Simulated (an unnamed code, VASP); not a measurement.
**Ta2N: VASP beside the unnamed code**

Contents of INCAR:

```
PREC     = Accurate       # precision mode
ENCUT    = 520            # plane-wave cutoff, eV
EDIFF    = 1E-6           # SCF threshold, eV
ISMEAR   = 0              # smearing method
SIGMA    = 0.1            # smearing width, eV
LREAL    = F              # projectors in reciprocal space
LASPH    = T              # aspherical terms in the spheres
NELM     = 120            # most SCF steps
ALGO     = Normal         # electronic algorithm
ISIF     = 2              # what is computed and relaxed
LWAVE    = F              # write WAVECAR
LCHARG   = F              # write CHGCAR
LDIPOL   = T            
IDIPOL   = 3            
DIPOL    = 0.5 0.5 0.395
GGA      = PE             # functional
IVDW     = 12             # dispersion correction
NBANDS   = 36             # bands
GGA_COMPAT= F            
NELMDL   = -8
```

Contents of KPOINTS:

```
Automatic mesh
0
Gamma
  12 12 1
```

File POSCAR:

```
Ta2N
1.0
    3.0708588097      0.0000000000      0.0000000000
   -1.5354294049      2.6594417407      0.0000000000
    0.0000000000      0.0000000000     22.2140388663
Ta N
4 2
Direct
    0.3333333333      0.6666666667      0.3086795460
    0.6666666667      0.3333333333      0.2025745983
    0.0000000000      1.3333333333      0.5880983168
    0.3333333333      1.0000000000      0.4819933690
    0.0000000000      0.0000000000      0.2556270722
   -0.3333333333      0.6666666667      0.5350458429
```

Input for the unnamed code:

```yaml
crystal:
  lattice:
    - [3.0708588097, 0.0, 0.0]
    - [-1.5354294049, 2.6594417407, 0.0]
    - [0.0, 0.0, 22.2140388663]
  atoms:
    - { symbol: Ta, position: [0.3333333333, 0.6666666667, 0.308679546] }
    - { symbol: Ta, position: [0.6666666667, 0.3333333333, 0.2025745983] }
    - { symbol: "N", position: [0.0, 0.0, 0.2556270722] }
    - { symbol: Ta, position: [0.0, 1.3333333333, 0.5880983168] }
    - { symbol: Ta, position: [0.3333333333, 1.0, 0.481993369] }
    - { symbol: "N", position: [-0.3333333333, 0.6666666667, 0.5350458429] }
basis:
  ecutwfc: 420
kpoints:
  mp_grid: { grid: [12, 12, 1] }
hamiltonian:
  xc: pbe
  pseudopotentials: { kind: paw, paw: { folder: soft_1 } }
  dispersion: d3bj
scf:
  occupations: { method: gaussian, width: 0.1 }
output:
  forces: true
  eigenvalues: true
  write_density: true
  write_potential: true
  elf: true
  volumetric_format: npy
efield:
  axis: 3
  dipole_correction: true
  ramp_width: 0.04
```

Alike in both runs: task single point; functional PBE; dispersion D3(BJ); k mesh 12 × 12 × 1; occupations gaussian, width 0.1 eV; no spin polarisation.

```csv
,VASP,unnamed code
version,VASP 6.6.1,unnamed code
potentials or method,"VASP PAW PBE potentials, release 64 (Ta_pv, N)","scalar-relativistic, plane waves, PAW"
plane-wave cutoff (eV),520,420
valence electrons in the cell,54,62
```

The unnamed code gave:

| Item | Value |
| --- | --- |
| gap on the k mesh at the Fermi level (eV) | none |
| rms of the force components (eV/Å) | 0.426 |

Task: Estimate VASP's values.

Result: gap on the k mesh at the Fermi level (eV): none; rms of the force components (eV/Å): 0.443.

A gap of «none» marks a metal or a gap that the smearing closes. VASP's potentials hold 54 valence electrons a cell and the unnamed code's 62, so a difference there can come from the potentials and not from the codes. The unnamed code's warnings: xc potential rough in thin density.

Neither program's run includes spin-orbit coupling.

How long it took:

|  | VASP | unnamed code |
| --- | --- | --- |
| wall time | not given | 63 s |
| run on | 1 core | 1 thread |
| processor | virtual AMD Turin | Arm Neoverse V2 |
| launch command | `mpirun -np 1 vasp_std > vasp.out` | `dft run input.yaml --threads 1 --pin off --max-ram 3072MiB --backend cpu --events-out ev --progress --plain --runs-dir out` |

Each time is that of a single run on a shared host, so it is rough. A run may also have computed things that aren't shown. The unnamed code was a development build.
